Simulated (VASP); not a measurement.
A run of VASP 6.6.1 is set up as follows.

The input INCAR:

```
SYSTEM = CaCl2
PREC = Accurate ; ENCUT = 400
EDIFF = 1E-6 ; ISMEAR = 0
SIGMA = 0.1 ; LREAL = .False.
LASPH = .True. ; NELM = 120
ALGO = Normal ; ISIF = 2
LWAVE = .False. ; LCHARG = .True.
LDIPOL = .True. ; IDIPOL = 3
DIPOL = 0.5 0.5 0.500 ; GGA = PE
IVDW = 12 ; LELF = .True.
LVHAR = .True. ; LVACPOTAV = .True.
NBANDS = 19 ; GGA_COMPAT = .False.
NELMDL = -8
```

KPOINTS

```
regular mesh
0
Gamma
  6 6 1
  0 0 0
```

The input POSCAR:

```
CaCl2
1.0
    3.5708105600      0.0000000000      0.0000000000
   -1.7854052800      3.0924126571      0.0000000000
    0.0000000000      0.0000000000     32.0000000000
Ca Cl
1 2
Direct
    0.0000000000      0.0000000000      0.5000000000
    0.3333333333      0.6666666667      0.5523805433
    0.3333333333      0.6666666667      0.4476194567
```

Potentials or basis: VASP PAW PBE potentials, release 64 (Ca_sv, Cl).

Launch:

```bash
$ cat potpaw_PBE.64/Ca_sv/POTCAR potpaw_PBE.64/Cl/POTCAR > POTCAR
$ mpirun -np 1 vasp_std > vasp.out
```

Q: What does it give for the band gap on the k mesh?

A: 4.58 eV (least direct gap 4.96 eV).

Q: What does it give for the largest force?

A: 0.237 eV/Å.

Q: Estimate the dispersion energy per atom.

A: -0.187 eV.

Forces on the atoms (eV/Å):
```
Ca   0.000  0.000  0.000
Cl   0.000  0.000  0.237
Cl   0.000  0.000 -0.237
```

The PBE+D3(BJ) single point behind this (3 atoms in its input) took 64 s (wall time) on one MPI rank of Intel Xeon 8481C. The host was shared with other jobs, which can slow a run.
